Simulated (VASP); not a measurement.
# PdPt in VASP: further runs, part 2 of 2

VASP 6.6.1. The steps go on from the part before.

## (3) Single point, LDA

This run uses another cell than the first one, of 17.25 Å³/atom.

Input file INCAR:

```
SYSTEM = PdPt
PREC     = Accurate       ! precision mode
ENCUT    = 520            ! plane-wave cutoff, eV
EDIFF    = 1E-6           ! SCF threshold, eV
ISMEAR   = -1             ! smearing method
SIGMA    = 0.1            ! smearing width, eV
LREAL    = .FALSE.        ! projectors in reciprocal space
LASPH    = .TRUE.         ! aspherical terms in the spheres
NELM     = 60             ! most SCF steps
ALGO     = Normal         ! electronic algorithm
ISIF     = 2              ! what is computed and relaxed
LWAVE    = .FALSE.        ! write WAVECAR
LCHARG   = .TRUE.         ! write CHGCAR
LELF     = .TRUE.         ! ELF
LVHAR    = .TRUE.       
NBANDS   = 39             ! bands
```

Input file KPOINTS:

```
Automatic mesh
0
G
  7 7 3
  0 0 0
```

Input file POSCAR:

```
PdPt
1.0
    1.3834010000      0.7987070000      4.5603670000
   -1.3834010000      0.7987070000      4.5603670000
    0.0000000000     -5.7772488838     13.8536160395
Pd Pt
3 3
Direct
    0.0000000000      0.0000000000      0.0000000000
    0.0563520744      0.0563520744      0.2920822049
    0.1127041487      0.1127041487      0.5841644099
    0.5281760372      0.5281760372      0.1460411025
    0.5845281116      0.5845281116      0.4381233074
    0.6408801859      0.6408801859      0.7302055124
```

Potentials or basis: VASP PAW LDA potentials, release 64 (Pd, Pt).

Started as:

```bash
$ cat potpaw_LDA.64/Pd/POTCAR potpaw_LDA.64/Pt/POTCAR > POTCAR
$ mpirun -np 1 vasp_std > vasp.out
```

OUTCAR:

```text
SYSTEM = PdPt
   PREC = Accurate
   ENCUT = 520
   EDIFF = 1E-6
   ISMEAR = -1
   LREAL = .FALSE.
   LASPH = .TRUE.
   NELM = 60
   ISIF = 2

 ion  position               nearest neighbor table
   1  0.000  0.000  0.000-   2 2.77   2 2.77   4 2.78   4 2.78   4 2.78   6 3.33   6 3.33   6 3.33

   2  0.056  0.056  0.292-   1 2.77   1 2.77   3 2.77   3 2.77   4 2.78   4 2.78   5 2.78   5 2.78
                             5 2.78   4 2.78
   3  0.113  0.113  0.584-   2 2.77   2 2.77   5 2.78   5 2.78   6 2.78   6 2.78   6 2.78   5 2.78

   4  0.528  0.528  0.146-   5 2.77   5 2.77   2 2.78   2 2.78   1 2.78   1 2.78   1 2.78   2 2.78

   5  0.585  0.585  0.438-   4 2.77   4 2.77   6 2.77   6 2.77   3 2.78   3 2.78   2 2.78   2 2.78
                             2 2.78   3 2.78
   6  0.641  0.641  0.730-   5 2.77   5 2.77   3 2.78   3 2.78   3 2.78   1 3.33   1 3.33   1 3.33

  LATTYP: Found a base centered monoclinic cell.
 ALAT       =     9.2595637147
 B/A-ratio  =     0.2988047909
 C/A-ratio  =     0.9463461140
 COS(beta)  =    -0.3868283704

  Lattice vectors:

 A1 = (  -1.3834010000,  -0.7987070000,  -4.5603670000)
 A2 = (   1.3834010000,  -0.7987070000,  -4.5603670000)
 A3 = (   0.0000000000,  -7.3746628838,   4.7328820395)

Analysis of symmetry for initial positions (statically):
=====================================================================
 Subroutine PRICEL returns:
 Original cell was already a primitive cell.

 Routine SETGRP: Setting up the symmetry group for a
 base centered monoclinic supercell.

 Subroutine GETGRP returns: Found  2 space group operations
 (whereof  2 operations were pure point group operations)
 out of a pool of  4 trial point group operations.

The static configuration has the point symmetry C_1h.

Analysis of symmetry for dynamics (positions and initial velocities):
=====================================================================
 Subroutine PRICEL returns:
[... 138 lines left out ...]
  volume/ion in A,a.u.               =      17.25       116.42
  Fermi-wavevector in a.u.,A,eV,Ry     =   1.364996  2.579469 25.350570  1.863214
  Thomas-Fermi vector in A             =   2.491263
   LORBIT       =      0    0 simple, 1 ext, 2 COOP (PROOUT), +10 PAW based schemes
   GGA     = CA    functional components
   LHFCALC =     F    Hartree Fock is set to
   AEXX    =    0.0000 exact exchange contribution
   IVDW    =     0    specifies the selected vdW correction
   LEPSILON=     F    determine dielectric tensor
   LRPA    =     F    only Hartree local field effects (RPA)
 non-spin polarized calculation
  energy-cutoff  :      520.00
  volume of cell :      103.51
 maximum number of plane-waves:      2814
   NGX = 17   NGY = 17   NGZ = 55

 number of electron      60.0000000 magnetization

 Free energy of the ion-electron system (eV)
  ---------------------------------------------------
  ext. energy  EPLUGINS =         0.00000000
  ---------------------------------------------------
  free energy    TOTEN  =       -40.10276218 eV

  energy without entropy =      -39.72730112  energy(sigma->0) =      -39.91503165

 E-fermi :   8.0444     XC(G=0): -12.6604

 val. band max:        8.0291898224   @ k =  -0.1429  -0.1429   0.3333
 cond. band min:       8.0446927268   @ k =   0.4286   0.2857   0.0000
 fundamental gap:      0.0155029043
 Fermi energy:         8.0444264013

 k-point     1 :       0.0000    0.0000    0.0000
  band No.  band energies     occupation
      1      -0.1468      2.00000
      2       1.9498      2.00000
      3       2.3585      2.00000
      4       2.5431      2.00000
      5       3.4683      2.00000
      6       3.6009      2.00000
[... 997 lines left out ...]
     38      14.6929      0.00000
     39      15.2806      0.00000

 [... further k-points ...]

------------------------ aborting loop because EDIFF is reached ----------------------------------------

  FORCE on cell =-STRESS in cart. coord.  units (eV):
  Direction    XX          YY          ZZ          XY          YZ          ZX
  --------------------------------------------------------------------------------------
  -------------------------------------------------------------------------------------
  Total      -11.5588659    -11.2579254    -11.7760851      0.0000000      0.2195722      0.0000000
  in kB     -178.9139830   -174.2558737   -182.2762125      0.0000000      3.3986493      0.0000000
  external PRESSURE =    -178.4820231 kB  Pullay stress =       0.0000000 kB

 VOLUME and BASIS-vectors are now :
 -----------------------------------------------------------------------------
  energy-cutoff  :      520.00
  volume of cell :      103.51
      direct lattice vectors                 reciprocal lattice vectors
     1.383401000  0.798707000  4.560367000     0.361428104  0.185152555  0.077212505
    -1.383401000  0.798707000  4.560367000    -0.361428104  0.185152555  0.077212505
     0.000000000 -5.777248884 13.853616040     0.000000000 -0.121897936  0.021349320

 POSITION                                       TOTAL-FORCE (eV/Angst)
 -----------------------------------------------------------------------------------
      0.00000      0.00000      0.00000         0.000000      0.622765     -0.212405
      0.00000     -1.59741      4.56037         0.000000      0.249780     -0.092591
      0.00000     -3.19483      9.12073         0.000000     -0.685103      0.033567
      0.00000     -0.00000      6.84055         0.000000      0.350214      0.023598
      0.00000     -1.59741     11.40092         0.000000     -0.282134      0.050386
      0.00000     -3.19483     15.96128         0.000000     -0.255521      0.197445
 -----------------------------------------------------------------------------------
    total drift:                               -0.000000      0.000154      0.000005

  FREE ENERGIE OF THE ION-ELECTRON SYSTEM (eV)
  ---------------------------------------------------
  free  energy   TOTEN  =       -40.1027621760 eV

  energy  without entropy=      -39.7273011186  energy(sigma->0) =      -39.91503165
```

OSZICAR:

```text
N       E                     dE             d eps       ncg     rms          rms(c)
DAV:   1     0.384205143795E+03    0.38421E+03   -0.30033E+04  3432   0.147E+03
DAV:   2    -0.300580348009E+02   -0.41426E+03   -0.39134E+03  3747   0.331E+02
DAV:   3    -0.426955572563E+02   -0.12638E+02   -0.12244E+02  3803   0.585E+01
[... 11 lines left out ...]
DAV:  15    -0.401028125246E+02    0.11785E-02   -0.51293E-03  3741   0.493E-01    0.982E-02
DAV:  16    -0.401027745627E+02    0.37962E-04   -0.44607E-04  3705   0.165E-01    0.461E-02
DAV:  17    -0.401027649350E+02    0.96276E-05   -0.99474E-05  3726   0.820E-02    0.157E-02
DAV:  18    -0.401027622530E+02    0.26821E-05   -0.12022E-05  2790   0.242E-02    0.408E-03
DAV:  19    -0.401027621760E+02    0.76987E-07   -0.63446E-07  1793   0.478E-03
   1 F= -.40102762E+02 E0= -.39915032E+02  d E =-.375461E+00
```

stdout:

```text
POSCAR found type information on POSCAR PdPt
 POSCAR found :  2 types and       6 ions
 scaLAPACK will be used
 LDA part: xc-table for (Slater(with rela. corr.)+CA(PZ))
 , standard interpolation
 POSCAR, INCAR and KPOINTS ok, starting setup
 FFT: planning ... GRIDC
 FFT: planning ... GRID_SOFT
 FFT: planning ... GRID
 WAVECAR not read
 entering main loop
```

Run time: 2.9 min. Hardware: 1 thread of Intel Xeon 6975P-C (Granite Rapids), shared host; peak memory 0.38 GiB.

Results:

| Quantity | Value |
| --- | --- |
| Free energy | -40.1028 eV |
| Largest force | 0.686 eV/Å |
| Band gap on the k mesh | zero (bands 30 and 31 overlap by 0.50 eV) |

Forces on the atoms (eV/Å):
```
Pd   0.000  0.623 -0.212
Pd   0.000  0.250 -0.093
Pd   0.000 -0.685  0.034
Pt   0.000  0.350  0.024
Pt   0.000 -0.282  0.050
Pt   0.000 -0.256  0.197
```

Levels at points of the mesh, in eV from the Fermi level:
| k point | band 29 | band 30 | band 31 | band 32 | band 33 | band 34 |
| --- | --- | --- | --- | --- | --- | --- |
| (0.00, 0.00, 0.00) | -0.42 | -0.20 | -0.19 | 0.03 | 0.13 | 1.03 |

Caveat: spin-orbit coupling is left out, which moves the levels of the heavy elements.

## (4) Single point, LDA

This run uses another cell than the first one, of 19.39 Å³/atom.

Input file INCAR:

```
SYSTEM = PdPt
ALGO = Normal
EDIFF = 1E-6
ENCUT = 520
ISIF = 2
ISMEAR = -1
LASPH = .TRUE.
LCHARG = .FALSE.
LREAL = .FALSE.
LWAVE = .FALSE.
NBANDS = 39
NELM = 80
PREC = Accurate
SIGMA = 0.1
```

Input file KPOINTS:

```
k-points
0
G
  7 7 3
  0 0 0
```

Input file POSCAR:

```
PdPt
1.0
    1.3834010000      0.7987070000      4.5603670000
   -1.3834010000      0.7987070000      4.5603670000
    0.0000000000     -6.7622557676     14.0261310790
Pd Pt
3 3
Direct
    0.0000000000      0.0000000000      0.0000000000
    0.1002926000      0.1002926000      0.2599166408
    0.2005852000      0.2005852000      0.5198332816
    0.5501463000      0.5501463000      0.1299583204
    0.6504389000      0.6504389000      0.3898749612
    0.7507315000      0.7507315000      0.6497916020
```

Started as:

```bash
$ cat potpaw_LDA.64/Pd/POTCAR potpaw_LDA.64/Pt/POTCAR > POTCAR
$ mpirun -np 1 vasp_std > vasp.out
```

Wall time 3.7 min (1 thread of Intel Xeon 6975P-C (Granite Rapids), shared host); peak memory 0.4 GiB.

Results (log left out):

| Item | Value |
| --- | --- |
| Free energy | -38.8004 eV |
| Largest force | 0.853 eV/Å |
| Band gap on the k mesh | zero (bands 30 and 31 overlap by 0.47 eV) |

Forces in eV/Å, atoms in the order of the input:
```
Pd   0.000 -0.346  0.045
Pd   0.000  0.351 -0.098
Pd   0.000 -0.558  0.014
Pt   0.000  0.054  0.072
Pt   0.000 -0.350  0.051
Pt   0.000  0.849 -0.084
```

Levels at points of the mesh, in eV from the Fermi level:
| k point | band 27 | band 28 | band 29 | band 30 | band 31 | band 32 | band 33 | band 34 | band 35 | band 36 |
| --- | --- | --- | --- | --- | --- | --- | --- | --- | --- | --- |
| (0.00, 0.00, 0.00) | -0.90 | -0.57 | -0.50 | -0.27 | -0.15 | 0.03 | 0.20 | 1.56 | 3.72 | 4.42 |

Caveat: spin-orbit coupling is left out, which moves the levels of the heavy elements.

## (5) Single point, LDA

This run uses another cell than the first one, of 21.52 Å³/atom.

Input file INCAR:

```
PREC = Accurate
ENCUT = 520
EDIFF = 1E-6
ISMEAR = -1
SIGMA = 0.1
LREAL = F
LASPH = T
NELM = 80
ALGO = Normal
ISIF = 2
LWAVE = F
LCHARG = F
NBANDS = 39
```

Input file KPOINTS:

```
Automatic mesh
0
Gamma
  7 7 3
```

Input file POSCAR:

```
PdPt
1.0
    1.3834010000      0.7987070000      4.5603670000
   -1.3834010000      0.7987070000      4.5603670000
    0.0000000000     -7.7472626514     14.1986461185
Pd Pt
3 3
Direct
    0.0000000000      0.0000000000      0.0000000000
    0.1355152750      0.1355152750      0.2341327614
    0.2710305501      0.2710305501      0.4682655227
    0.5677576375      0.5677576375      0.1170663807
    0.7032729126      0.7032729126      0.3511991420
    0.8387881876      0.8387881876      0.5853319034
```

Started as:

```bash
$ cat potpaw_LDA.64/Pd/POTCAR potpaw_LDA.64/Pt/POTCAR > POTCAR
$ mpirun -np 1 vasp_std > vasp.out
```

Run time: 9 min. Hardware: 1 thread of Intel Xeon Platinum 8259CL at 2.50GHz (Skylake/Cascade Lake), shared host; peak memory 0.41 GiB.

The run converged. Its results:

```
Free energy            : -38.4069 eV
Largest force          : 1.326 eV/Å
Band gap on the k mesh : zero (bands 30 and 31 overlap by 0.45 eV)
```

Forces on the atoms (eV/Å):
```
Pd   0.000 -0.822  0.175
Pd   0.000  0.377 -0.097
Pd   0.000 -0.526  0.011
Pt   0.000  0.004  0.085
Pt   0.000 -0.340  0.052
Pt   0.000  1.307 -0.227
```

Levels at points of the mesh, in eV from the Fermi level:
| k point | band 28 | band 29 | band 30 | band 31 | band 32 | band 33 | band 34 | band 35 |
| --- | --- | --- | --- | --- | --- | --- | --- | --- |
| (0.00, 0.00, 0.00) | -0.59 | -0.56 | -0.23 | -0.14 | 0.04 | 0.22 | 1.76 | 2.67 |

Caveat: spin-orbit coupling is left out, which moves the levels of the heavy elements.

## (6) Overview

```csv
cell,gap on the mesh (eV),largest force (eV/Å)
"a = 4.832, b = 4.832, c = 14.747 Å, angles 34.7, 34.7, 33.3°, 6 atoms",none,0.96
"a = 4.832, b = 4.832, c = 15.010 Å, angles 36.2, 36.2, 33.3°, 6 atoms",none,0.69
"a = 4.832, b = 4.832, c = 15.571 Å, angles 38.9, 38.9, 33.3°, 6 atoms",none,0.85
"a = 4.832, b = 4.832, c = 16.175 Å, angles 41.5, 41.5, 33.3°, 6 atoms",none,1.33
```

Alike in all rows: task single point; level LDA; potentials or basis VASP PAW LDA potentials, release 64 (Pd, Pt); no spin polarisation; k mesh 7 × 7 × 3; cutoff (eV) 520; smearing fermi-dirac 0.1 eV.

Caveats: spin-orbit coupling is left out, which moves the levels of the heavy elements.

Absolute energies hang on the potentials; compare differences alone.
